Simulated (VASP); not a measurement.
Here is a VASP 6.6.1 calculation.

Contents of INCAR:

```
  ALGO = Normal
  EDIFF = 1E-6
  ENCUT = 520
  GGA = PE
  ISIF = 2
  ISMEAR = -1
  LASPH = T
  LCHARG = T
  LELF = T
  LREAL = F
  LVHAR = T
  LWAVE = F
  NBANDS = 55
  NELM = 60
  PREC = Accurate
  SIGMA = 0.1
```

Contents of KPOINTS:

```
k-points
0
Gamma
  7 7 4
```

File POSCAR:

```
Sr2Ca
1.0
    7.1214059743      0.0000000000      0.0000000000
   -3.5607029872      6.1673184844      0.0000000000
    0.0000000000      0.0000000000     10.4074857924
Ca Sr
3 6
Direct
    0.5000000000      0.5000000000      0.1666666667
    0.0000000000      0.5000000000      0.8333333333
    0.5000000000      0.0000000000      0.5000000000
    0.8313998701      0.1686001299      0.1666666667
    0.6627997402      0.8313998701      0.8333333333
    0.8313998701      0.6627997402      0.5000000000
    0.1686001299      0.8313998701      0.1666666667
    0.3372002598      0.1686001299      0.8333333333
    0.1686001299      0.3372002598      0.5000000000
```

Potentials or basis: VASP PAW PBE potentials, release 64 (Ca_sv, Sr_sv).

Launch:

```bash
$ cat potpaw_PBE.64/Ca_sv/POTCAR potpaw_PBE.64/Sr_sv/POTCAR > POTCAR
$ mpirun -np 1 vasp_std > vasp.out
```

Predict the pressure.

0.0 GPa.

What does it give for the band gap on the k mesh?

Zero (bands 45 and 46 overlap by 0.31 eV).

Time and hardware: the PBE single point behind this (9 atoms in its input) took 15 min (wall time) on one MPI rank of Intel Xeon 8481C. The host was shared with other jobs.
